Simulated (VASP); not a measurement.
Runs of VASP 6.6.1 on GaSb. The structure is that of space group I-4m2 (No. 119), or close to it. The cells are those of the table. 

```csv
cell,gap on the mesh (eV),pressure (GPa)
"a = 4.139 Å, angles 97.8, 97.8, 136.7°, 2 atoms",none,4.1
"a = 4.350 Å, angles 97.8, 97.8, 136.6°, 2 atoms",none,-3.5
"a = 4.327 Å, angles 98.3, 98.3, 135.3°, 2 atoms",none,-3.5
"a = 4.098 Å, angles 98.6, 98.6, 134.6°, 2 atoms",none,4.4
"a = 4.401 Å, angles 97.4, 97.4, 137.9°, 2 atoms",none,-4.0
"a = 4.018 Å, angles 100.4, 100.4, 129.7°, 2 atoms",none,6.2
"a = 4.059 Å, angles 99.3, 99.3, 132.5°, 2 atoms",none,(a)
"a = 4.238 Å, angles 96.2, 96.2, 141.7°, 2 atoms",none,(b)
```

Alike in all rows: task single point; level PBE; potentials or basis VASP PAW PBE potentials, release 64 (Ga_d, Sb); no spin polarisation; k mesh 16 × 16 × 16; cutoff (eV) 520; smearing gaussian 0.15 eV.

Q: Fill in the values left out.

A: (a) 5.3; (b) 6.9.

Caveats: spin-orbit coupling is left out, which moves the levels of the heavy elements; the cell stands under tension (at least some runs); the cell stands under pressure (at least some runs); the stress differs along the axes, from 1 to 9 GPa (at least some runs); the stress differs along the axes, from 1 to 7 GPa (at least some runs); the stress differs along the axes, from 2 to 17 GPa (at least some runs).

A k mesh can miss the band edges, and the runs leave out spin-orbit coupling on Ga, Sb.

A gap of «none» marks levels without a gap at the run's occupations.

Time and hardware: 8 timed runs behind this (PBE single point; inputs of 2 atoms) took 65 s to 3.7 min of wall time each (median 3 min), on one MPI rank of Intel Xeon 6975P-C (Granite Rapids). Launch command: `mpirun -np 1 vasp_std > vasp.out`. The hosts were shared with other jobs, which can slow a run.
